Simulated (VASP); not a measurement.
ZnCd2Te2, 5 atoms in the cell. The cell holds a slab with vacuum, 5 atoms: a = 4.679 Å, b = 4.679 Å, c = 20.081 Å, α = 90.00°, β = 90.00°, γ = 120.00°. 

- Program: VASP 6.6.1
- Task: relaxation of the atoms
- Functional: PBE
- Potentials or basis: VASP PAW PBE potentials, release 64 (Te, Cd, Zn)
- Cutoff: 520 eV
- k mesh: 6 × 6 × 1
- Occupations: gaussian, width 0.05 eV
- Spin: no spin polarisation
- Dipole correction: yes
- Atoms held fixed (from 0): [0, 1, 2, 3]
- Further INCAR settings: ALGO = Fast; EDIFF = 1e-06; IBRION = 2; EDIFFG = -0.025; NSW = 36
- Atoms held along some axes (from 0): atom 4 along a and b

Potentials or basis: VASP PAW PBE potentials, release 64 (Te, Cd, Zn).

Run with:

```bash
$ cat potpaw_PBE.64/Te/POTCAR potpaw_PBE.64/Cd/POTCAR potpaw_PBE.64/Zn/POTCAR > POTCAR
$ mpirun -np 1 vasp_std > vasp.out
```

Hardware: 1 thread of Oxide Virtual Turin-like Processor, on a shared host.

Estimate the wall time of this run.

Wall time 3.6 min on 1 thread of Oxide Virtual Turin-like Processor, with other jobs on the host, peak memory 0.52 GiB. Counts: scf iterations 22, k points 13, ion steps 1.
